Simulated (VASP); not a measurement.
A run of VASP 6.6.1:

Contents of INCAR:

```
  PREC = Accurate
  ENCUT = 520
  EDIFF = 1E-6
  ISMEAR = 0
  SIGMA = 0.15
  LREAL = F
  LASPH = T
  NELM = 100
  ALGO = Fast
  ISIF = 2
  LWAVE = F
  LCHARG = T
  LELF = T
  LVHAR = T
  NBANDS = 26
```

Contents of KPOINTS:

```
Automatic mesh
0
Gamma
  14 14 14
```

Contents of POSCAR:

```
AlCu3
1.0
    0.0000000000      2.8869008896      2.8869008896
    2.8869008896      0.0000000000      2.8869008896
    2.8869008896      2.8869008896      0.0000000000
Al Cu
1 3
Direct
    0.0000000000      0.0000000000      0.0000000000
    0.5000000000      0.5000000000      0.5000000000
    0.2500000000      0.2500000000      0.2500000000
    0.7500000000      0.7500000000      0.7500000000
```

Potentials or basis: VASP PAW LDA potentials, release 64 (Al, Cu).

The run is started by

```sh
$ cat potpaw_LDA.64/Al/POTCAR potpaw_LDA.64/Cu/POTCAR > POTCAR
$ mpirun -np 1 vasp_std > vasp.out
```

Hardware: 1 thread of AMD EPYC 7R13 Processor (Zen 3), with other jobs on the host.

Estimate the wall time of this run.

It took 2.7 min on 1 thread of AMD EPYC 7R13 Processor (Zen 3), with other jobs on the host, peak memory 0.19 GiB. Counts: scf iterations 15, k points 104.
